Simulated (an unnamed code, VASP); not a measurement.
# Two plane-wave programs on C19O

```
C O
1.0
     7.39800    0.00000    0.00000
    -3.69900    6.40686    0.00000
     0.00000    0.00000   12.00000
C O
19 1
Direct
  0.03288 0.03349 0.06038
  0.25575 0.14388 0.06177
  0.04017 0.35963 0.09912
  0.26220 0.47921 0.07079
  0.03477 0.70664 0.07079
  0.25497 0.81121 0.06734
  0.36581 0.03385 0.06289
  0.58845 0.14468 0.06751
  0.36619 0.36675 0.06031
  0.58905 0.47732 0.06038
  0.36676 0.69941 0.06734
  0.58940 0.81025 0.06289
  0.70023 0.03290 0.06751
  0.92042 0.13750 0.07101
  0.69306 0.36487 0.07101
  0.91518 0.48462 0.09912
  0.69944 0.70019 0.06177
  0.92230 0.81064 0.06031
  0.97839 0.42283 0.20263
  0.98013 0.42458 0.30260
```

Alike in both runs: functional PBE; k mesh 2 × 2 × 1; occupations gaussian, width 0.02 eV; no spin polarisation.

The unnamed code relaxed the structure, and its values are those at the end. VASP's run is a single point on that final structure, the one shown.

```csv
,VASP,unnamed code
version,VASP 6.6.1,unnamed code
potentials or method,"VASP PAW PBE potentials, release 64 (C_h, O_h)","scalar-relativistic, plane waves, PAW"
plane-wave cutoff (eV),1000,420
valence electrons in the cell,82,82
```

|  | VASP | unnamed code | unnamed code less VASP |
| --- | --- | --- | --- |
| rms of the force components (eV/Å) | 0.007 | 0.006 | -0.0010 |

The k mesh is coarse, so the values compare programs but aren't converged.

Run times:

- unnamed code: 232 s of wall time on 1 thread of an Arm Neoverse V1, started by `dft run input.yaml --threads 1 --pin off --max-ram 3072MiB --backend cpu --events-out ev --progress --plain --runs-dir out`.

Each time is that of a single run on a host shared with other jobs, which can slow it. The unnamed code's time covers its whole relaxation, of 35 steps. The unnamed code was a development build.
